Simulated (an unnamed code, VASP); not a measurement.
Hf3H4: VASP beside the unnamed code

```
Hf H
1.0
     1.63788    0.94563    8.29426
    -1.63788    0.94563    8.29426
     0.00000   -1.89126    8.29426
Hf H
3 4
Direct
  0.77538 0.77538 0.77538
  0.22462 0.22462 0.22462
  0.00000 0.00000 0.00000
  0.85768 0.85768 0.85768
  0.14232 0.14232 0.14232
  0.69392 0.69392 0.69392
  0.30608 0.30608 0.30608
```

Change from the starting cell: species swapped into the Al4C3 type (R-3m, No. 166).

Alike in both runs: functional PBE; k mesh 12 × 12 × 12; occupations gaussian, width 0.1 eV; no spin polarisation.

The unnamed code relaxed the structure, and its values are those at the end. VASP's run is a single point on that final structure, the one shown.

|  | VASP | unnamed code |
| --- | --- | --- |
| version | VASP 6.6.1 | unnamed code |
| potentials or method | VASP PAW PBE potentials, release 64 (Hf_pv, H) | scalar-relativistic, plane waves, PAW |
| plane-wave cutoff (eV) | 520 | 420 |
| valence electrons in the cell | 34 | 82 |

The unnamed code gave:

* gap on the k mesh at the Fermi level (eV): none
* pressure (GPa): 0.0
* rms of the force components (eV/Å): 0.004

Problem. Estimate VASP's values.

Solution. gap on the k mesh at the Fermi level (eV): none; pressure (GPa): -0.7; rms of the force components (eV/Å): 0.006.

A gap of «none» marks a metal or a gap that the smearing closes. VASP's potentials hold 34 valence electrons a cell and the unnamed code's 82, so a difference there can come from the potentials and not from the codes.

Spin-orbit coupling is off throughout.

How long it took:

- unnamed code: 250 s of wall time on 1 thread of an Arm Neoverse V1, started by `dft run input.yaml --threads 1 --pin off --max-ram 2560MiB --backend cpu --events-out ev --progress --plain --runs-dir out`.

Each run was timed once on a shared host, so it is rough. The unnamed code's time covers its whole relaxation, of 5 steps. The unnamed code was a development build.
